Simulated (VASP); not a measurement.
# W (Im-3m) in VASP: further runs, part 2 of 2

VASP 6.6.1.

## 3. Single point, LDA (15.89 Å³/atom)

This run uses another cell than the first one, of 15.89 Å³/atom.

Input file INCAR:

```
ALGO = Normal
EDIFF = 1E-6
ENCUT = 500
GGA = CA
GGA_COMPAT = False
ISIF = 2
ISMEAR = 0
LASPH = True
LCHARG = False
LREAL = False
LWAVE = False
NBANDS = 13
NELM = 120
PREC = Accurate
SIGMA = 0.1
```

Input file KPOINTS:

```
k-points
0
Gamma
  18 18 18
```

Input file POSCAR:

```
W
1.0
   -1.5836046023      1.5836046023      1.5836046023
    1.5836046023     -1.5836046023      1.5836046023
    1.5836046023      1.5836046023     -1.5836046023
W
1
Direct
    0.0000000000      0.0000000000      0.0000000000
```

Potentials or basis: VASP PAW LDA potentials, release 64 (W_sv).

Launch:

```sh
$ cat potpaw_LDA.64/W_sv/POTCAR > POTCAR
$ mpirun -np 1 vasp_std > vasp.out
```

OUTCAR:

```text
EDIFF = 1E-6
   ENCUT = 500
   GGA = CA
   ISIF = 2
   ISMEAR = 0
   LASPH = True
   LREAL = False
   NELM = 120
   PREC = Accurate

 ion  position               nearest neighbor table
   1  0.000  0.000  0.000-

  LATTYP: Found a body centered cubic cell.
 ALAT       =     3.1672092046

  Lattice vectors:

 A1 = (  -1.5836046023,   1.5836046023,   1.5836046023)
 A2 = (   1.5836046023,  -1.5836046023,   1.5836046023)
 A3 = (   1.5836046023,   1.5836046023,  -1.5836046023)

Analysis of symmetry for initial positions (statically):
=====================================================================
 Subroutine PRICEL returns:
 Original cell was already a primitive cell.

 Routine SETGRP: Setting up the symmetry group for a
 body centered cubic supercell.

 Subroutine GETGRP returns: Found 48 space group operations
 (whereof 48 operations were pure point group operations)
 out of a pool of 48 trial point group operations.

The static configuration has the point symmetry O_h .

Analysis of symmetry for dynamics (positions and initial velocities):
=====================================================================
 Subroutine PRICEL returns:
 Original cell was already a primitive cell.

 Routine SETGRP: Setting up the symmetry group for a
 body centered cubic supercell.

 Subroutine GETGRP returns: Found 48 space group operations
 (whereof 48 operations were pure point group operations)
 out of a pool of 48 trial point group operations.

The dynamic configuration has the point symmetry O_h .

 Subroutine INISYM returns: Found 48 space group operations
 (whereof 48 operations are pure point group operations),
 and found     1 'primitive' translations

----------------------------------------------------------------------------------------

                                     Primitive cell

  volume of cell :      15.8855

  direct lattice vectors                    reciprocal lattice vectors
    -1.583604602  1.583604602  1.583604602     0.000000000  0.315735379  0.315735379
     1.583604602 -1.583604602  1.583604602     0.315735379  0.000000000  0.315735379
     1.583604602  1.583604602 -1.583604602     0.315735379  0.315735379  0.000000000

  length of vectors
     2.742883630  2.742883630  2.742883630     0.446517256  0.446517256  0.446517256

  position of ions in fractional coordinates (direct lattice)
     0.000000000  0.000000000  0.000000000

  ion indices of the primitive-cell ions
   primitive index   ion index
                 1           1

----------------------------------------------------------------------------------------

 KPOINTS: k-points

Automatic generation of k-mesh.
 Grid dimensions read from file:
 generate k-points for:   18   18   18

 Generating k-lattice:

  Cartesian coordinates                     Fractional coordinates (reciprocal lattice)
     0.000000000  0.017540854  0.017540854     0.055555556  0.000000000  0.000000000
     0.017540854  0.000000000  0.017540854     0.000000000  0.055555556  0.000000000
     0.017540854  0.017540854  0.000000000     0.000000000  0.000000000  0.055555556

  Length of vectors
     0.024806514  0.024806514  0.024806514

  Shift w.r.t. Gamma in fractional coordinates (k-lattice)
     0.000000000  0.000000000  0.000000000

 Subroutine IBZKPT returns following result:
 ===========================================

 Found    195 irreducible k-points:

 Following reciprocal coordinates:
            Coordinates               Weight
  0.000000  0.000000  0.000000      1.000000
  0.055556  0.000000  0.000000     12.000000
  0.111111  0.000000  0.000000     12.000000
  0.166667  0.000000  0.000000     12.000000
  0.222222  0.000000  0.000000     12.000000
  0.277778  0.000000  0.000000     12.000000
[... 16 lines left out ...]
  0.333333  0.111111  0.000000     48.000000
  0.388889  0.111111  0.000000     48.000000
 [... further k-points ...]
   k-points           NKPTS =    195   k-points in BZ     NKDIM =    195   number of bands    NBANDS=     13
   number of dos      NEDOS =    301   number of ions     NIONS =      1
   total plane-waves  NPLWV =   8000
   dimension x,y,z NGX =    20 NGY =   20 NGZ =   20
   dimension x,y,z NGXF=    40 NGYF=   40 NGZF=   40
   ions per type =               1
   NGX,Y,Z   is equivalent  to a cutoff of  12.12, 12.12, 12.12 a.u.
   NGXF,Y,Z  is equivalent  to a cutoff of  24.24, 24.24, 24.24 a.u.
 SYSTEM =  unknown system
   PREC   = accura    normal or accurate (medium, high low for compatibility)
   ISTART =      0    job   : 0-new  1-cont  2-samecut
   ICHARG =      2    charge: 1-file 2-atom 10-const
   ISPIN  =      1    spin polarized calculation?
   LNONCOLLINEAR =      F non collinear calculations
   LSORBIT =      F    spin-orbit coupling
   LASPH  =      T    aspherical Exc in radial PAW
   ENCUT  =  500.0 eV  36.75 Ry    6.06 a.u.   5.00  5.00  5.00*2*pi/ulx,y,z
   NELM   =    120;   NELMIN=  2; NELMDL= -5     # of ELM steps
   EDIFF  = 0.1E-05   stopping-criterion for ELM
   LREAL  =      F    real-space projection
   EDIFFG = 0.1E-04   stopping-criterion for IOM
   NSW    =      0    number of steps for IOM
   IBRION =     -1    ionic relax: 0-MD 1-quasi-New 2-CG
   NFREE  =      0    steps in history (QN), initial steepest desc. (CG)
   ISIF   =      2    stress and relaxation
   ISYM   =      2    0-nonsym 1-usesym 2-fastsym
   POTIM  = 0.5000    time-step for ionic-motion
   TEBEG  =    0.0;   TEEND  =   0.0 temperature during run
   PSTRESS=    0.0 pullay stress
   NELECT =      14.0000    total number of electrons
   NUPDOWN=      -1.0000    fix difference up-down
   EMIN   =  10.00;   EMAX   =-10.00  energy-range for DOS
   EFERMI =   0.00;   METHOD = LEGACY
   ISMEAR =     0;   SIGMA  =   0.10  broadening in eV -4-tet -1-fermi 0-gaus
   EFERMI_NEDOS =   21; number of points for ismear=-14 and -15
   IALGO  =     38    algorithm
   IMIX   =      4    mixing-type and parameters
     AMIX     =   0.40;   BMIX     =  1.00
     AMIX_MAG =   1.60;   BMIX_MAG =  1.00
  volume/ion in A,a.u.               =      15.89       107.20
  Fermi-wavevector in a.u.,A,eV,Ry     =   1.569582  2.966080 33.519157  2.463589
  Thomas-Fermi vector in A             =   2.671443
   LORBIT       =      0    0 simple, 1 ext, 2 COOP (PROOUT), +10 PAW based schemes
   GGA     = CA    functional components
   LHFCALC =     F    Hartree Fock is set to
   AEXX    =    0.0000 exact exchange contribution
   IVDW    =     0    specifies the selected vdW correction
   LEPSILON=     F    determine dielectric tensor
   LRPA    =     F    only Hartree local field effects (RPA)
 non-spin polarized calculation
 Gauss-broadening in eV      SIGMA  =   0.10
  energy-cutoff  :      500.00
  volume of cell :       15.89
 maximum number of plane-waves:       418
   NGX =  9   NGY =  9   NGZ =  9

 number of electron      14.0000003 magnetization

 Free energy of the ion-electron system (eV)
  ---------------------------------------------------
  ext. energy  EPLUGINS =         0.00000000
  ---------------------------------------------------
  free energy    TOTEN  =       -14.09222696 eV

  energy without entropy =      -14.08868791  energy(sigma->0) =      -14.09045743

 E-fermi :  11.2713     XC(G=0): -13.8178

 val. band max:       11.2514555881   @ k =  -0.4444   0.4444   0.2778
 cond. band min:      11.2733940113   @ k =  -0.2778   0.3333   0.2222
 fundamental gap:      0.0219384232
 Fermi energy:        11.2713269240

 k-point     1 :       0.0000    0.0000    0.0000
  band No.  band energies     occupation
      1     -62.4653      2.00000
      2     -26.2763      2.00000
      3     -26.2763      2.00000
      4     -26.2763      2.00000
      5       1.7520      2.00000
      6      10.0284      2.00000
      7      10.0284      2.00000
      8      10.0284      2.00000
      9      13.4656      0.00000
     10      13.4656      0.00000
     11      25.8582      0.00000
     12      25.8582      0.00000
     13      25.8582      0.00000

 k-point     2 :       0.0556    0.0000    0.0000
  band No.  band energies     occupation
      1     -62.4612      2.00000
      2     -26.3189      2.00000
      3     -26.2896      2.00000
      4     -26.2765      2.00000
      5       1.9022      2.00000
      6       9.9377      2.00000
      7      10.0093      2.00000
      8      10.1727      2.00000
      9      13.3199      0.00000
     10      13.4667      0.00000
     11      25.9865      0.00000
[... 339 lines left out ...]
 k-point    24 :       0.3889    0.1111    0.0000
  band No.  band energies     occupation
      1     -62.3281      2.00000
      2     -27.4971      2.00000
      3     -26.7349      2.00000
      4     -26.3413      2.00000
      5       5.4853      2.00000
      6       7.8686      2.00000
      7      10.7853      2.00000
      8      13.2551      0.00000
      9      14.5739      0.00000
     10      17.6989      0.00000
     11      22.1868      0.00000
     12      23.9123      0.00000
     13      28.1207      0.00000

 [... further k-points ...]
[... 5 lines left out ...]
  --------------------------------------------------------------------------------------
  -------------------------------------------------------------------------------------
  Total       -0.7653950     -0.7653950     -0.7653950     -0.0000000      0.0000000      0.0000000
  in kB      -77.1962049    -77.1962049    -77.1962049     -0.0000000      0.0000000      0.0000000
  external PRESSURE =     -77.1962049 kB  Pullay stress =       0.0000000 kB

 VOLUME and BASIS-vectors are now :
 -----------------------------------------------------------------------------
  energy-cutoff  :      500.00
  volume of cell :       15.89
      direct lattice vectors                 reciprocal lattice vectors
    -1.583604602  1.583604602  1.583604602     0.000000000  0.315735379  0.315735379
     1.583604602 -1.583604602  1.583604602     0.315735379  0.000000000  0.315735379
     1.583604602  1.583604602 -1.583604602     0.315735379  0.315735379  0.000000000

 POSITION                                       TOTAL-FORCE (eV/Angst)
 -----------------------------------------------------------------------------------
      0.00000      0.00000      0.00000         0.000000      0.000000      0.000000
 -----------------------------------------------------------------------------------
    total drift:                                0.000000     -0.000000      0.000000

  FREE ENERGIE OF THE ION-ELECTRON SYSTEM (eV)
  ---------------------------------------------------
  free  energy   TOTEN  =       -14.0922269568 eV

  energy  without entropy=      -14.0886879087  energy(sigma->0) =      -14.09045743
```

OSZICAR:

```text
N       E                     dE             d eps       ncg     rms          rms(c)
DAV:   1     0.827999483189E+02    0.82800E+02   -0.72858E+03  5086   0.119E+03
DAV:   2    -0.131739626615E+02   -0.95974E+02   -0.92476E+02  5740   0.313E+02
DAV:   3    -0.147733742532E+02   -0.15994E+01   -0.15936E+01  5460   0.393E+01
DAV:   4    -0.147796617525E+02   -0.62875E-02   -0.62873E-02  5675   0.273E+00
DAV:   5    -0.147797140370E+02   -0.52284E-04   -0.52284E-04  5590   0.234E-01    0.210E+01
DAV:   6    -0.142345952839E+02    0.54512E+00   -0.43198E-01  5260   0.851E+00    0.821E+00
DAV:   7    -0.140981827548E+02    0.13641E+00   -0.19636E-01  5645   0.539E+00    0.539E-01
DAV:   8    -0.140922080922E+02    0.59747E-02   -0.42480E-03  5165   0.866E-01    0.126E-01
DAV:   9    -0.140922248424E+02   -0.16750E-04   -0.44069E-05  5830   0.765E-02    0.633E-02
DAV:  10    -0.140922269792E+02   -0.21368E-05   -0.52456E-06  5555   0.321E-02    0.118E-02
DAV:  11    -0.140922269568E+02    0.22453E-07   -0.14200E-07  2855   0.429E-03
   1 F= -.14092227E+02 E0= -.14090457E+02  d E =-.353905E-02
```

stdout:

```text
POSCAR found type information on POSCAR W
 POSCAR found :  1 types and       1 ions
 scaLAPACK will be used
 LDA part: xc-table for (Slater(with rela. corr.)+CA(PZ))
 , standard interpolation
 POSCAR, INCAR and KPOINTS ok, starting setup
 FFT: planning ... GRIDC
 FFT: planning ... GRID_SOFT
 FFT: planning ... GRID
 WAVECAR not read
 entering main loop
```

Wall time 15 s (1 thread of Intel Xeon 8481C, shared host); peak memory 0.14 GiB.

Results:

```
Free energy            : -14.0922 eV
Pressure               : -7.7 GPa
Band gap on the k mesh : zero (bands 7 and 8 overlap by 6.39 eV)
```

Caveat: the cell stands under tension; spin-orbit coupling is left out, which moves the levels of the heavy elements.

## 4. Single point, LDA

Input file INCAR:

```
SYSTEM = W
ALGO = Normal ; EDIFF = 1E-6
ENCUT = 500 ; GGA_COMPAT = .False.
ISIF = 2 ; ISMEAR = 0
LASPH = .True. ; LCHARG = .False.
LREAL = .False. ; LWAVE = .False.
NBANDS = 13 ; NELM = 120
PREC = Accurate ; SIGMA = 0.1
```

Input file KPOINTS:

```
k-points
0
Gamma
  8 8 8
  0 0 0
```

Input file POSCAR:

```
W
1.0
   -1.5689684586      1.5689684586      1.5689684586
    1.5689684586     -1.5689684586      1.5689684586
    1.5689684586      1.5689684586     -1.5689684586
W
1
Direct
    0.0000000000      0.0000000000      0.0000000000
```

Launch:

```sh
$ cat potpaw_LDA.64/W_sv/POTCAR > POTCAR
$ mpirun -np 1 vasp_std > vasp.out
```

Run time: 4.9 s. Hardware: 1 thread of Intel Xeon (Emerald Rapids), shared host; peak memory 0.12 GiB.

The run converged. Its results:

```yaml
Free_energy: -14.1017 eV
Pressure: 1.9 GPa
Band_gap_on_the_k_mesh: zero (bands 7 and 8 overlap by 6.64 eV)
```

Levels at points of the mesh, in eV from the Fermi level:
```tsv
k point	band 3	band 4	band 5	band 6	band 7	band 8	band 9	band 10	band 11	band 12
(0.00, 0.00, 0.00)	-37.23	-37.23	-9.42	-1.04	-1.04	-1.04	2.51	2.51	14.90	14.90
(0.50, 0.00, 0.00)	-37.69	-37.24	-6.16	-3.45	1.19	2.43	3.42	6.63	11.77	11.89
(0.50, 0.50, 0.50)	-38.22	-38.22	-5.80	-5.80	5.59	5.59	5.59	8.83	8.83	8.83
```

Caveat: spin-orbit coupling is left out, which moves the levels of the heavy elements.

## 5. Single point, LDA (16.81 Å³/atom)

This run uses another cell than the first one, of 16.81 Å³/atom.

Input file INCAR:

```
SYSTEM = W
ALGO = Normal ; EDIFF = 1E-6
ENCUT = 500 ; GGA = CA
GGA_COMPAT = .FALSE. ; ISIF = 2
ISMEAR = 0 ; LASPH = .TRUE.
LCHARG = .FALSE. ; LREAL = .FALSE.
LWAVE = .FALSE. ; NBANDS = 13
NELM = 120 ; PREC = Accurate
SIGMA = 0.1
```

Input file KPOINTS:

```
k-points
0
G
  18 18 18
  0 0 0
```

Input file POSCAR:

```
W
1.0
   -1.6137757298      1.6137757298      1.6137757298
    1.6137757298     -1.6137757298      1.6137757298
    1.6137757298      1.6137757298     -1.6137757298
W
1
Direct
    0.0000000000      0.0000000000      0.0000000000
```

Launch:

```sh
$ cat potpaw_LDA.64/W_sv/POTCAR > POTCAR
$ mpirun -np 1 vasp_std > vasp.out
```

It took 27 s on 1 thread of Intel Xeon (Emerald Rapids), shared host; peak memory 0.15 GiB.

Results (log left out):

| Property | Result |
| --- | --- |
| Free energy | -14.0018 eV |
| Pressure | -23.0 GPa |
| Band gap on the k mesh | zero (bands 7 and 8 overlap by 5.90 eV) |

Levels at points of the mesh, in eV from the Fermi level:
```
           k point  band 4  band 5  band 6  band 7  band 8  band 9  band 10  band 11
(0.00, 0.00, 0.00)  -37.70   -9.21   -1.15   -1.15   -1.15    2.05     2.05    14.45
(0.50, 0.00, 0.00)  -37.70   -5.87   -3.30    0.66    1.93    2.81     5.63    10.16
(0.50, 0.50, 0.50)  -38.46   -5.38   -5.38    4.74    4.74    4.74     7.90     7.90
```

Caveat: the cell stands under tension; spin-orbit coupling is left out, which moves the levels of the heavy elements.

## 6. The runs side by side

| cell | k mesh | gap on the mesh (eV) | pressure (GPa) |
| --- | --- | --- | --- |
| a = 2.716 Å, angles 109.5°, 1 atom | 18 × 18 × 18 | none | 1.9 |
| a = 2.743 Å, angles 109.5°, 1 atom | 18 × 18 × 18 | none | -7.7 |
| a = 2.718 Å, angles 109.5°, 1 atom | 8 × 8 × 8 | none | 1.9 |
| a = 2.795 Å, angles 109.5°, 1 atom | 18 × 18 × 18 | none | -23.0 |

Alike in all rows: task single point; level LDA; potentials or basis VASP PAW LDA potentials, release 64 (W_sv); no spin polarisation; cutoff (eV) 500; smearing gaussian 0.1 eV.

Caveats: spin-orbit coupling is left out, which moves the levels of the heavy elements; the cell stands under tension (at least some runs).

Total energies depend on the potentials used, so only differences within one code and one set of settings carry meaning.

The gap in the log of VASP goes by the Fermi energy; the results here count the filled bands.